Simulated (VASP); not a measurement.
## TiO2: single point with PBE

The system is TiO2.

```
Ti O
1.0
     4.64354    4.64354    0.00000
    -4.64354    4.64354    0.00000
     0.00000    0.00000    5.92737
Ti O
8 16
Direct
  0.00000 0.50000 0.00000
  0.50000 0.00000 0.00000
  0.00000 0.00000 0.25000
  0.50000 0.50000 0.25000
  0.00000 0.50000 0.50000
  0.50000 0.00000 0.50000
  0.00000 0.00000 0.75000
  0.50000 0.50000 0.75000
  0.19488 0.50000 0.25000
  0.69488 0.00000 0.25000
  0.00000 0.19488 0.00000
  0.50000 0.69488 0.00000
  0.00000 0.80512 0.00000
  0.50000 0.30512 0.00000
  0.30512 0.00000 0.25000
  0.80512 0.50000 0.25000
  0.19488 0.50000 0.75000
  0.69488 0.00000 0.75000
  0.00000 0.19488 0.50000
  0.50000 0.69488 0.50000
  0.00000 0.80512 0.50000
  0.50000 0.30512 0.50000
  0.30512 0.00000 0.75000
  0.80512 0.50000 0.75000
```

* Program: VASP 6.6.1
* Task: single point
* Functional: PBE
* Potentials or basis: VASP PAW PBE potentials, release 64 (Ti_sv, O)
* Cutoff: 600 eV
* k mesh: 1 × 1 × 1
* Occupations: gaussian, width 0.01 eV
* Spin: no spin polarisation

```
Pressure      : 4.2 GPa
Largest force : 0.343 eV/Å
```

Forces in eV/Å, atoms in the order of the input:
```
Ti   0.000  0.000  0.000
Ti   0.000  0.000  0.000
Ti   0.000  0.000  0.000
Ti   0.000  0.000  0.000
Ti   0.000  0.000  0.000
Ti   0.000  0.000  0.000
Ti   0.000  0.000  0.000
Ti   0.000  0.000  0.000
O    0.243  0.243  0.000
O    0.243  0.243  0.000
O   -0.243  0.243  0.000
O   -0.243  0.243  0.000
O    0.243 -0.243  0.000
O    0.243 -0.243  0.000
O   -0.243 -0.243  0.000
O   -0.243 -0.243  0.000
O    0.243  0.243  0.000
O    0.243  0.243  0.000
O   -0.243  0.243  0.000
O   -0.243  0.243  0.000
O    0.243 -0.243  0.000
O    0.243 -0.243  0.000
O   -0.243 -0.243  0.000
O   -0.243 -0.243  0.000
```

Stress tensor (GPa, compression positive):
```
6.10 0.00 0.00
0.00 6.10 0.00
0.00 0.00 0.30
```

Levels at points of the mesh, in eV from the Fermi level:
```csv
k point,band 94,band 95,band 96,band 97,band 98,band 99
"(0.00, 0.00, 0.00)",-0.49,-0.49,-0.09,1.53,1.56,1.56
```

Run time: 120 s on 1 thread of Intel Xeon 8481C, on a shared host, peak memory 0.35 GiB.

Caveat: the k points lie up to 1.06 Å⁻¹ apart, too coarse for converged energies, forces and pressures.
